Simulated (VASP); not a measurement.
# CaCu2Cl4 (P1) in VASP: single point with PBEsol

Aim: the single point of CaCu2Cl4 with PBEsol.

All numbers are computed with VASP 6.6.1; they aren't measurements. Logs are shortened: lines on timing, memory, paths and dates and some standing lists are left out, and cuts for length are marked.

## 1. The cell of the first run

The typed cell holds 7 atoms: a = 5.682 Å, b = 5.681 Å, c = 5.681 Å, α = 106.55°, β = 106.62°, γ = 115.40°.

## 2. Single point, PBEsol

Input file INCAR:

```
SYSTEM = CaCu2Cl4
ALGO = Normal
EDIFF = 1E-6
ENCUT = 600
GGA = PS
GGA_COMPAT = .False.
ISIF = 2
ISMEAR = -1
LASPH = .True.
LCHARG = .False.
LREAL = .False.
LWAVE = .False.
NBANDS = 39
NELM = 120
PREC = Accurate
SIGMA = 0.05
```

Input file KPOINTS:

```
k-points
0
Gamma
  4 4 4
  0 0 0
```

Input file POSCAR:

```
CaCu2Cl4
1.0
   -3.3971763325      3.3938432514      3.0365911712
    3.3970115217     -3.3949370100      3.0347244615
    3.3970868441      3.3948073312     -3.0346036212
Ca Cu Cl
1 2 4
Direct
   -0.2258661585     -0.2193398731     -0.0123714260
    0.7740016735      0.2806916717      0.4877070479
    0.2740940716      0.7803351429      0.4874143589
    0.3436056596      0.2105094780      0.4872760610
    0.7045659859      0.8504845889      0.4878952630
    0.2045055784      0.7106408252     -0.1519867376
    0.8436247233      0.3503396024      0.1270372655
```

Potentials or basis: VASP PAW PBE potentials, release 64 (Ca_sv, Cu, Cl).

Command:

```
> cat potpaw_PBE.64/Ca_sv/POTCAR potpaw_PBE.64/Cu/POTCAR potpaw_PBE.64/Cl/POTCAR > POTCAR
> mpirun -np 1 vasp_std > vasp.out
```

OUTCAR:

```text
SYSTEM = CaCu2Cl4
   EDIFF = 1E-6
   ENCUT = 600
   GGA = PS
   ISIF = 2
   ISMEAR = -1
   LASPH = .True.
   LREAL = .False.
   NELM = 120
   PREC = Accurate

 ion  position               nearest neighbor table
   1  0.774  0.781  0.988-   4 2.92   5 2.92   6 2.92   7 2.92   7 2.92   5 2.92   6 2.92
   2  0.774  0.281  0.488-   4 2.30   6 2.30   7 2.30   5 2.30
   3  0.274  0.780  0.487-   5 2.30   7 2.30   6 2.30   4 2.30
   4  0.344  0.211  0.487-   2 2.30   3 2.30   1 2.92
   5  0.705  0.850  0.488-   3 2.30   2 2.30   1 2.92   1 2.92
   6  0.205  0.711  0.848-   2 2.30   3 2.30   1 2.92   1 2.92
   7  0.844  0.350  0.127-   3 2.30   2 2.30   1 2.92   1 2.92

  LATTYP: Found a base centered monoclinic cell.
 ALAT       =    19.4372272156
 B/A-ratio  =     0.3495405128
 C/A-ratio  =     0.3123550322
 COS(beta)  =    -0.9370257616

  Lattice vectors:

 A1 = (   3.3972516549,   3.3959010898,  -9.1059192539)
 A2 = (  -3.3968467109,   3.3960307686,  -9.1060400942)
 A3 = (  -0.0001648108,  -0.0010937586,   6.0713156327)

Analysis of symmetry for initial positions (statically):
=====================================================================
 Subroutine PRICEL returns:
 Original cell was already a primitive cell.

 Routine SETGRP: Setting up the symmetry group for a
 base centered monoclinic supercell.

 Subroutine GETGRP returns: Found  1 space group operations
 (whereof  1 operations were pure point group operations)
 out of a pool of  4 trial point group operations.

The static configuration has the point symmetry C_1 .

Analysis of symmetry for dynamics (positions and initial velocities):
=====================================================================
 Subroutine PRICEL returns:
 Original cell was already a primitive cell.

 Routine SETGRP: Setting up the symmetry group for a
 base centered monoclinic supercell.

 Subroutine GETGRP returns: Found  1 space group operations
 (whereof  1 operations were pure point group operations)
 out of a pool of  4 trial point group operations.

The dynamic configuration has the point symmetry C_1 .

 Subroutine INISYM returns: Found  1 space group operations
 (whereof  1 operations are pure point group operations),
 and found     1 'primitive' translations

----------------------------------------------------------------------------------------

                                     Primitive cell

  volume of cell :     140.0129

  direct lattice vectors                    reciprocal lattice vectors
    -3.397176332  3.393843251  3.036591171    -0.000000119  0.147256449  0.164735475
     3.397011522 -3.394937010  3.034724462     0.147183634 -0.000046284  0.164712933
     3.397086844  3.394807331 -3.034603621     0.147189376  0.147306611  0.000030533

  length of vectors
     5.681537203  5.681094713  5.680997710     0.220957549  0.220892224  0.208240128

  position of ions in fractional coordinates (direct lattice)
     0.774133842  0.780660127  0.987628574
     0.774001674  0.280691672  0.487707048
     0.274094072  0.780335143  0.487414359
     0.343605660  0.210509478  0.487276061
     0.704565986  0.850484589  0.487895263
     0.204505578  0.710640825  0.848013262
     0.843624723  0.350339602  0.127037266

  ion indices of the primitive-cell ions
   primitive index   ion index
                 1           1
                 2           2
                 3           3
                 4           4
                 5           5
                 6           6
                 7           7

----------------------------------------------------------------------------------------

 KPOINTS: k-points

Automatic generation of k-mesh.
 Grid dimensions read from file:
 generate k-points for:    4    4    4

 Generating k-lattice:

  Cartesian coordinates                     Fractional coordinates (reciprocal lattice)
    -0.000000030  0.036814112  0.041183869     0.250000000 -0.000000000  0.000000000
     0.036795909 -0.000011571  0.041178233     0.000000000  0.250000000 -0.000000000
     0.036797344  0.036826653  0.000007633     0.000000000 -0.000000000  0.250000000

  Length of vectors
     0.055239387  0.055223056  0.052060032

  Shift w.r.t. Gamma in fractional coordinates (k-lattice)
     0.000000000  0.000000000  0.000000000

 Subroutine IBZKPT returns following result:
 ===========================================

 Found     36 irreducible k-points:

 Following reciprocal coordinates:
            Coordinates               Weight
  0.000000  0.000000  0.000000      1.000000
  0.250000  0.000000  0.000000      2.000000
  0.500000  0.000000  0.000000      1.000000
 -0.000000  0.250000  0.000000      2.000000
 -0.250000 -0.000000  0.250000      2.000000
  0.250000  0.250000  0.000000      2.000000
[... 16 lines left out ...]
  0.250000  0.250000  0.500000      2.000000
  0.250000  0.500000  0.250000      2.000000
 [... further k-points ...]
   k-points           NKPTS =     36   k-points in BZ     NKDIM =     36   number of bands    NBANDS=     39
   number of dos      NEDOS =    301   number of ions     NIONS =      7
   total plane-waves  NPLWV = 110592
   dimension x,y,z NGX =    48 NGY =   48 NGZ =   48
   dimension x,y,z NGXF=    96 NGYF=   96 NGZF=   96
   ions per type =               1   2   4
   NGX,Y,Z   is equivalent  to a cutoff of  14.05, 14.05, 14.05 a.u.
   NGXF,Y,Z  is equivalent  to a cutoff of  28.09, 28.09, 28.09 a.u.
 SYSTEM =  CaCu2Cl4
   PREC   = accura    normal or accurate (medium, high low for compatibility)
   ISTART =      0    job   : 0-new  1-cont  2-samecut
   ICHARG =      2    charge: 1-file 2-atom 10-const
   ISPIN  =      1    spin polarized calculation?
   LNONCOLLINEAR =      F non collinear calculations
   LSORBIT =      F    spin-orbit coupling
   LASPH  =      T    aspherical Exc in radial PAW
   ENCUT  =  600.0 eV  44.10 Ry    6.64 a.u.  11.35 11.35 11.35*2*pi/ulx,y,z
   NELM   =    120;   NELMIN=  2; NELMDL= -5     # of ELM steps
   EDIFF  = 0.1E-05   stopping-criterion for ELM
   LREAL  =      F    real-space projection
   EDIFFG = 0.1E-04   stopping-criterion for IOM
   NSW    =      0    number of steps for IOM
   IBRION =     -1    ionic relax: 0-MD 1-quasi-New 2-CG
   NFREE  =      0    steps in history (QN), initial steepest desc. (CG)
   ISIF   =      2    stress and relaxation
   ISYM   =      2    0-nonsym 1-usesym 2-fastsym
   POTIM  = 0.5000    time-step for ionic-motion
   TEBEG  =    0.0;   TEEND  =   0.0 temperature during run
   PSTRESS=    0.0 pullay stress
   NELECT =      60.0000    total number of electrons
   NUPDOWN=      -1.0000    fix difference up-down
   EMIN   =  10.00;   EMAX   =-10.00  energy-range for DOS
   EFERMI =   0.00;   METHOD = LEGACY
   ISMEAR =    -1;   SIGMA  =   0.05  broadening in eV -4-tet -1-fermi 0-gaus
   EFERMI_NEDOS =   21; number of points for ismear=-14 and -15
   IALGO  =     38    algorithm
   IMIX   =      4    mixing-type and parameters
     AMIX     =   0.40;   BMIX     =  1.00
     AMIX_MAG =   1.60;   BMIX_MAG =  1.00
  volume/ion in A,a.u.               =      20.00       134.98
  Fermi-wavevector in a.u.,A,eV,Ry     =   1.234248  2.332391 20.726692  1.523369
  Thomas-Fermi vector in A             =   2.368946
   LORBIT       =      0    0 simple, 1 ext, 2 COOP (PROOUT), +10 PAW based schemes
   GGA     = PS    functional components
   LHFCALC =     F    Hartree Fock is set to
   AEXX    =    0.0000 exact exchange contribution
   IVDW    =     0    specifies the selected vdW correction
   LEPSILON=     F    determine dielectric tensor
   LRPA    =     F    only Hartree local field effects (RPA)
 non-spin polarized calculation
  energy-cutoff  :      600.00
  volume of cell :      140.01
 maximum number of plane-waves:      4700
 NGX is ok and might be reduce to    48
   NGX = 23   NGY = 23   NGZ = 23

 number of electron      60.0000003 magnetization

 Free energy of the ion-electron system (eV)
  ---------------------------------------------------
  ext. energy  EPLUGINS =         0.00000000
  ---------------------------------------------------
  free energy    TOTEN  =       -27.03021293 eV

  energy without entropy =      -27.03021293  energy(sigma->0) =      -27.03021293

 E-fermi :   5.0169     XC(G=0):  -9.7432

 val. band max:        3.8900995504   @ k =  -0.0000  -0.0000   0.5000
 cond. band min:       6.0639775564   @ k =   0.0000   0.0000   0.0000
 fundamental gap:      2.1738780060
 Fermi energy:         5.0168971314

 k-point     1 :       0.0000    0.0000    0.0000
  band No.  band energies     occupation
      1     -37.1844      2.00000
      2     -18.2694      2.00000
      3     -18.2694      2.00000
      4     -18.2667      2.00000
      5     -12.5336      2.00000
      6     -11.7238      2.00000
[... 31 lines left out ...]
     38       9.0982      0.00000
     39      10.9974      0.00000

 k-point     2 :       0.2500    0.0000    0.0000
  band No.  band energies     occupation
      1     -37.1843      2.00000
      2     -18.2774      2.00000
      3     -18.2723      2.00000
      4     -18.2676      2.00000
      5     -12.3633      2.00000
      6     -11.7404      2.00000
[... 31 lines left out ...]
     38       9.4223      0.00000
     39      10.3997      0.00000

 k-point     3 :       0.5000    0.0000    0.0000
  band No.  band energies     occupation
      1     -37.1842      2.00000
      2     -18.2841      2.00000
      3     -18.2772      2.00000
      4     -18.2676      2.00000
      5     -12.0181      2.00000
      6     -11.9493      2.00000
[... 832 lines left out ...]
 k-point    23 :       0.2500    0.2500    0.5000
  band No.  band energies     occupation
      1     -37.1842      2.00000
      2     -18.2822      2.00000
      3     -18.2773      2.00000
      4     -18.2695      2.00000
      5     -12.0786      2.00000
      6     -11.8367      2.00000
[... 31 lines left out ...]
     38       9.2532      0.00000
     39       9.7712      0.00000

 k-point    24 :       0.2500    0.5000    0.2500
  band No.  band energies     occupation
      1     -37.1842      2.00000
      2     -18.2839      2.00000
      3     -18.2754      2.00000
      4     -18.2700      2.00000
      5     -12.1316      2.00000
      6     -11.8153      2.00000
[... 31 lines left out ...]
     38       9.5305      0.00000
     39      10.1020      0.00000

 [... further k-points ...]

------------------------ aborting loop because EDIFF is reached ----------------------------------------

  FORCE on cell =-STRESS in cart. coord.  units (eV):
  Direction    XX          YY          ZZ          XY          YZ          ZX
  --------------------------------------------------------------------------------------
  -------------------------------------------------------------------------------------
  Total        0.1322141      0.1384810      0.1598726      0.0002110      0.0010750     -0.0010376
  in kB        1.5129348      1.5846470      1.8294333      0.0024150      0.0123016     -0.0118732
  external PRESSURE =       1.6423384 kB  Pullay stress =       0.0000000 kB

 VOLUME and BASIS-vectors are now :
 -----------------------------------------------------------------------------
  energy-cutoff  :      600.00
  volume of cell :      140.01
      direct lattice vectors                 reciprocal lattice vectors
    -3.397176332  3.393843251  3.036591171    -0.000000119  0.147256449  0.164735475
     3.397011522 -3.394937010  3.034724462     0.147183634 -0.000046284  0.164712933
     3.397086844  3.394807331 -3.034603621     0.147189376  0.147306611  0.000030533

 POSITION                                       TOTAL-FORCE (eV/Angst)
 -----------------------------------------------------------------------------------
      3.37710      3.32981      1.72276        -0.001102      0.000172     -0.000509
     -0.01912      3.32958      1.72215        -0.001616      0.000325      0.000267
      3.37545     -0.06428      1.72130        -0.000144     -0.000117      0.000321
      1.20313      2.10569      0.20354         0.017961     -0.017004      0.000957
      2.15299      1.16016      3.23990        -0.016771      0.016099     -0.000157
      4.60009      1.16032      0.20421         0.017928      0.017212     -0.001027
     -1.24428      2.10502      3.23942        -0.016257     -0.016687      0.000147
 -----------------------------------------------------------------------------------
    total drift:                               -0.000885      0.000044      0.000332

  FREE ENERGIE OF THE ION-ELECTRON SYSTEM (eV)
  ---------------------------------------------------
  free  energy   TOTEN  =       -27.0302129322 eV

  energy  without entropy=      -27.0302129321  energy(sigma->0) =      -27.03021293
```

It took 11 min on 1 thread of Oxide Virtual Turin-like, shared host; peak memory 0.41 GiB.

Results:

```yaml
Free_energy: -27.0302 eV
Pressure: 0.2 GPa
Largest_force: 0.025 eV/Å
Band_gap_on_the_k_mesh: 2.17 eV (least direct gap 2.44 eV)
```

Forces in eV/Å, atoms in the order of the input:
```
Ca  -0.001  0.000 -0.001
Cu  -0.002  0.000  0.000
Cu   0.000  0.000  0.000
Cl   0.018 -0.017  0.001
Cl  -0.017  0.016  0.000
Cl   0.018  0.017 -0.001
Cl  -0.016 -0.017  0.000
```

Levels at points of the mesh, in eV from the valence-band top:
```csv
k point,band 28,band 29,band 30,band 31,band 32,band 33
"(0.00, 0.00, 0.00)",-0.41,-0.41,-0.27,2.17,2.91,3.79
"(0.50, 0.00, 0.00)",-0.47,-0.14,-0.13,3.21,3.65,3.78
"(0.00, 0.50, 0.00)",-0.47,-0.13,-0.13,3.21,3.65,3.78
"(0.50, 0.00, 0.50)",-0.47,-0.13,-0.13,3.21,3.65,3.78
"(0.50, 0.50, 0.00)",-0.45,-0.25,0.00,3.07,3.58,3.59
"(0.00, 0.00, 0.50)",-0.45,-0.25,0.00,3.07,3.58,3.59
"(0.00, 0.50, 0.50)",-0.47,-0.13,-0.13,3.21,3.66,3.78
"(0.50, 0.50, 0.50)",-0.29,-0.05,-0.04,3.75,4.05,4.05
```

Caveat: the PAW data sets were made with another functional, which shifts forces and pressure a little. A k mesh can miss the band edges.
